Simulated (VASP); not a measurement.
# Rh (Fm-3m) in VASP: relaxation of volume and atoms at fixed shape with PBEsol

Aim: the relaxation of volume and atoms at fixed shape of Rh with PBEsol.

Everything below comes from runs of VASP 6.6.1. Logs are shortened: lines on timing, memory, paths and dates and some standing lists are left out, and cuts for length are marked.

**1. The cell of the first run**

Symmetry: Fm-3m, No. 225, cubic system. Conventional cell: a = 3.796 Å, b = 3.796 Å, c = 3.796 Å, α = 90.00°, β = 90.00°, γ = 90.00°. Rh (site symmetry m-3m) has 12 Rh at 2.68 Å within 3.5 Å.

**2. Relaxation of volume and atoms at fixed shape, PBEsol**

Contents of INCAR:

```
SYSTEM = Rh
PREC = Accurate
ENCUT = 500
EDIFF = 1E-7
ISMEAR = 1
SIGMA = 0.05
LREAL = .False.
LASPH = .True.
NELM = 120
ALGO = Normal
ISIF = 8
LWAVE = .False.
LCHARG = .False.
GGA = PS
IBRION = 2
NSW = 80
EDIFFG = -0.03
GGA_COMPAT = .False.
NELMIN = 4
```

Contents of KPOINTS:

```
Automatic mesh
0
Gamma
  20 20 20
  0 0 0
```

Contents of POSCAR:

```
Rh
1.0
    0.0000000000      1.8978500000      1.8978500000
    1.8978500000      0.0000000000      1.8978500000
    1.8978500000      1.8978500000      0.0000000000
Rh
1
Direct
    0.0000000000      0.0000000000      0.0000000000
```

Potentials or basis: VASP PAW PBE potentials, release 64 (Rh_pv).

Started as:

```bash
cat potpaw_PBE.64/Rh_pv/POTCAR > POTCAR
mpirun -np 1 vasp_std > vasp.out
```

OUTCAR:

```text
SYSTEM = Rh
   PREC = Accurate
   ENCUT = 500
   EDIFF = 1E-7
   ISMEAR = 1
   LREAL = .False.
   LASPH = .True.
   NELM = 120
   ISIF = 8
   GGA = PS
   IBRION = 2
   NSW = 80
   EDIFFG = -0.03
   NELMIN = 4

 ion  position               nearest neighbor table
   1  0.000  0.000  0.000-

  LATTYP: Found a face centered cubic cell.
 ALAT       =     3.7957000000

  Lattice vectors:

 A1 = (   0.0000000000,   1.8978500000,   1.8978500000)
 A2 = (   1.8978500000,   0.0000000000,   1.8978500000)
 A3 = (   1.8978500000,   1.8978500000,   0.0000000000)

Analysis of symmetry for initial positions (statically):
=====================================================================
 Subroutine PRICEL returns:
 Original cell was already a primitive cell.

 Routine SETGRP: Setting up the symmetry group for a
 face centered cubic supercell.

 Subroutine GETGRP returns: Found 48 space group operations
 (whereof 48 operations were pure point group operations)
 out of a pool of 48 trial point group operations.

The static configuration has the point symmetry O_h .

Analysis of symmetry for dynamics (positions and initial velocities):
=====================================================================
 Subroutine PRICEL returns:
 Original cell was already a primitive cell.

 Routine SETGRP: Setting up the symmetry group for a
 face centered cubic supercell.

 Subroutine GETGRP returns: Found 48 space group operations
 (whereof 48 operations were pure point group operations)
 out of a pool of 48 trial point group operations.

The dynamic configuration has the point symmetry O_h .

 Subroutine INISYM returns: Found 48 space group operations
 (whereof 48 operations are pure point group operations),
 and found     1 'primitive' translations

----------------------------------------------------------------------------------------

                                     Primitive cell

  volume of cell :      13.6715

  direct lattice vectors                    reciprocal lattice vectors
     0.000000000  1.897850000  1.897850000    -0.263456016  0.263456016  0.263456016
     1.897850000  0.000000000  1.897850000     0.263456016 -0.263456016  0.263456016
     1.897850000  1.897850000  0.000000000     0.263456016  0.263456016 -0.263456016

  length of vectors
     2.683965209  2.683965209  2.683965209     0.456319205  0.456319205  0.456319205

  position of ions in fractional coordinates (direct lattice)
     0.000000000  0.000000000  0.000000000

  ion indices of the primitive-cell ions
   primitive index   ion index
                 1           1

----------------------------------------------------------------------------------------

 KPOINTS: Automatic mesh

Automatic generation of k-mesh.
 Grid dimensions read from file:
 generate k-points for:   20   20   20

 Generating k-lattice:

  Cartesian coordinates                     Fractional coordinates (reciprocal lattice)
    -0.013172801  0.013172801  0.013172801     0.050000000  0.000000000  0.000000000
     0.013172801 -0.013172801  0.013172801     0.000000000  0.050000000  0.000000000
     0.013172801  0.013172801 -0.013172801     0.000000000  0.000000000  0.050000000

  Length of vectors
     0.022815960  0.022815960  0.022815960

  Shift w.r.t. Gamma in fractional coordinates (k-lattice)
     0.000000000  0.000000000  0.000000000

 Subroutine IBZKPT returns following result:
 ===========================================

 Found    256 irreducible k-points:

 Following reciprocal coordinates:
            Coordinates               Weight
  0.000000  0.000000  0.000000      1.000000
  0.050000  0.000000  0.000000      8.000000
  0.100000  0.000000  0.000000      8.000000
  0.150000  0.000000  0.000000      8.000000
  0.200000  0.000000  0.000000      8.000000
  0.250000  0.000000  0.000000      8.000000
[... 16 lines left out ...]
 -0.400000  0.050000  0.000000     24.000000
 -0.350000  0.050000  0.000000     24.000000
 [... further k-points ...]
   k-points           NKPTS =    256   k-points in BZ     NKDIM =    256   number of bands    NBANDS=     11
   number of dos      NEDOS =    301   number of ions     NIONS =      1
   total plane-waves  NPLWV =   8000
   dimension x,y,z NGX =    20 NGY =   20 NGZ =   20
   dimension x,y,z NGXF=    40 NGYF=   40 NGZF=   40
   ions per type =               1
   NGX,Y,Z   is equivalent  to a cutoff of  12.39, 12.39, 12.39 a.u.
   NGXF,Y,Z  is equivalent  to a cutoff of  24.78, 24.78, 24.78 a.u.
 SYSTEM =  Rh
   PREC   = accura    normal or accurate (medium, high low for compatibility)
   ISTART =      0    job   : 0-new  1-cont  2-samecut
   ICHARG =      2    charge: 1-file 2-atom 10-const
   ISPIN  =      1    spin polarized calculation?
   LNONCOLLINEAR =      F non collinear calculations
   LSORBIT =      F    spin-orbit coupling
   LASPH  =      T    aspherical Exc in radial PAW
   ENCUT  =  500.0 eV  36.75 Ry    6.06 a.u.   4.89  4.89  4.89*2*pi/ulx,y,z
   NELM   =    120;   NELMIN=  4; NELMDL= -5     # of ELM steps
   EDIFF  = 0.1E-06   stopping-criterion for ELM
   LREAL  =      F    real-space projection
   EDIFFG = -.3E-01   stopping-criterion for IOM
   NSW    =     80    number of steps for IOM
   IBRION =      2    ionic relax: 0-MD 1-quasi-New 2-CG
   NFREE  =      1    steps in history (QN), initial steepest desc. (CG)
   ISIF   =      8    stress and relaxation
   ISYM   =      2    0-nonsym 1-usesym 2-fastsym
   POTIM  = 0.5000    time-step for ionic-motion
   TEBEG  =    0.0;   TEEND  =   0.0 temperature during run
   PSTRESS=    0.0 pullay stress
   NELECT =      15.0000    total number of electrons
   NUPDOWN=      -1.0000    fix difference up-down
   EMIN   =  10.00;   EMAX   =-10.00  energy-range for DOS
   EFERMI =   0.00;   METHOD = LEGACY
   ISMEAR =     1;   SIGMA  =   0.05  broadening in eV -4-tet -1-fermi 0-gaus
   EFERMI_NEDOS =   21; number of points for ismear=-14 and -15
   IALGO  =     38    algorithm
   IMIX   =      4    mixing-type and parameters
     AMIX     =   0.40;   BMIX     =  1.00
     AMIX_MAG =   1.60;   BMIX_MAG =  1.00
  volume/ion in A,a.u.               =      13.67        92.26
  Fermi-wavevector in a.u.,A,eV,Ry     =   1.688496  3.190795 38.790465  2.851019
  Thomas-Fermi vector in A             =   2.770792
   LORBIT       =      0    0 simple, 1 ext, 2 COOP (PROOUT), +10 PAW based schemes
   GGA     = PS    functional components
   LHFCALC =     F    Hartree Fock is set to
   AEXX    =    0.0000 exact exchange contribution
   IVDW    =     0    specifies the selected vdW correction
   LEPSILON=     F    determine dielectric tensor
   LRPA    =     F    only Hartree local field effects (RPA)
 conjugate gradient relaxation of ions
 non-spin polarized calculation
 Methfessel and Paxton  Order N= 1 SIGMA  =   0.05
  energy-cutoff  :      500.00
  volume of cell :       13.67
 maximum number of plane-waves:       360
   NGX =  9   NGY =  9   NGZ =  9

--------------------------------------- Ionic step        1  -------------------------------------------

 number of electron      15.0000007 magnetization

 Free energy of the ion-electron system (eV)
  ---------------------------------------------------
  ext. energy  EPLUGINS =         0.00000000
  ---------------------------------------------------
  free energy    TOTEN  =        -8.13676682 eV

  energy without entropy =       -8.13657837  energy(sigma->0) =       -8.13670400

------------------------ aborting loop because EDIFF is reached ----------------------------------------

  FORCE on cell =-STRESS in cart. coord.  units (eV):
  Direction    XX          YY          ZZ          XY          YZ          ZX
  --------------------------------------------------------------------------------------
  -------------------------------------------------------------------------------------
  Total       -0.3110648     -0.3110648     -0.3110648      0.0000000     -0.0000000      0.0000000
  in kB      -36.4540522    -36.4540522    -36.4540522      0.0000000     -0.0000000      0.0000000
  external PRESSURE =     -36.4540522 kB  Pullay stress =       0.0000000 kB
[... 55 lines left out ...]
  energy  without entropy=       -8.1248848325  energy(sigma->0) =       -8.12500611

--------------------------------------- Ionic step        3  -------------------------------------------

 number of electron      15.0000006 magnetization

 Free energy of the ion-electron system (eV)
  ---------------------------------------------------
  ext. energy  EPLUGINS =         0.00000000
  ---------------------------------------------------
  free energy    TOTEN  =        -8.13875707 eV

  energy without entropy =       -8.13857170  energy(sigma->0) =       -8.13869528

 E-fermi :  12.1011     XC(G=0): -14.3361

 val. band max:       12.0900820571   @ k =  -0.3000   0.3000   0.1000
 cond. band min:      12.1021097420   @ k =  -0.3500   0.2000   0.0500
 fundamental gap:      0.0120276849
 Fermi energy:        12.1011114091

 k-point     1 :       0.0000    0.0000    0.0000
  band No.  band energies     occupation
      1     -34.2721      2.00000
      2     -34.2721      2.00000
      3     -34.2721      2.00000
      4       3.9031      2.00000
      5       8.9088      2.00000
      6       8.9088      2.00000
      7       8.9088      2.00000
      8      11.0843      2.00000
      9      11.0843      2.00000
     10      28.0114      0.00000
     11      32.4086      0.00000
[... 309 lines left out ...]
 k-point    24 :      -0.3500    0.0500    0.0000
  band No.  band energies     occupation
      1     -34.9268      2.00000
      2     -34.3838      2.00000
      3     -34.3577      2.00000
      4       5.9913      2.00000
      5       8.9757      2.00000
      6       9.0636      2.00000
      7      10.3926      2.00000
      8      11.8981      2.00000
      9      12.6649     -0.00000
     10      23.5964      0.00000
     11      28.4620      0.00000

 [... further k-points ...]
[... 5 lines left out ...]
  --------------------------------------------------------------------------------------
  -------------------------------------------------------------------------------------
  Total       -0.0020745     -0.0020745     -0.0020745      0.0000000      0.0000000     -0.0000000
  in kB       -0.2462081     -0.2462081     -0.2462081      0.0000000      0.0000000     -0.0000000
  external PRESSURE =      -0.2462081 kB  Pullay stress =       0.0000000 kB
[... 16 lines left out ...]
  FREE ENERGIE OF THE ION-ELECTRON SYSTEM (eV)
  ---------------------------------------------------
  free  energy   TOTEN  =        -8.1387570699 eV

  energy  without entropy=       -8.1385717039  energy(sigma->0) =       -8.13869528

 reached required accuracy - stopping structural energy minimisation
```

It took 40 s on 1 thread of Intel Xeon 8481C, shared host; peak memory 0.16 GiB.

What came out:

* Free energy: -8.1388 eV
* Relaxed volume: 13.50 Å³/atom
* Relaxed cell: a = 2.673 Å, b = 2.673 Å, c = 2.673 Å, α = 60.00°, β = 60.00°, γ = 60.00°
* Space group after relaxing (to 0.1 Å): Fm-3m (No. 225)
* Energy gained by relaxing: 2.0 meV/atom
* Ionic steps: 3
* Pressure after relaxing: 0.0 GPa
* Band gap on the k mesh: zero (an odd number of electrons rules out a gap without spin polarisation)

Step by step:
```
step  energy change (eV)  largest force (eV/Å)  pressure (GPa)  volume (Å³)
   1              0.0000                0.0000           -3.65        13.67
   2              0.0117                0.0000           10.52        13.07
   3             -0.0020                0.0000           -0.02        13.50
```

Final structure:
```xyz
1
Lattice="0.0000 1.8899 1.8899 1.8899 0.0000 1.8899 1.8899 1.8899 0.0000" Properties=species:S:1:pos:R:3 pbc="T T T"
Rh    0.0000    0.0000    0.0000
```

Levels at points of the mesh, in eV from the Fermi level:
```csv
k point,band 5,band 6,band 7,band 8,band 9,band 10
"(0.00, 0.00, 0.00)",-3.19,-3.19,-3.19,-1.02,-1.02,15.91
"(0.50, 0.00, 0.00)",-3.27,-3.27,0.59,0.59,0.62,8.77
"(0.50, 0.50, 0.00)",-6.15,0.57,1.02,1.02,3.19,12.45
```

Caveat: the PAW data sets were made with another functional, which shifts forces and pressure a little.
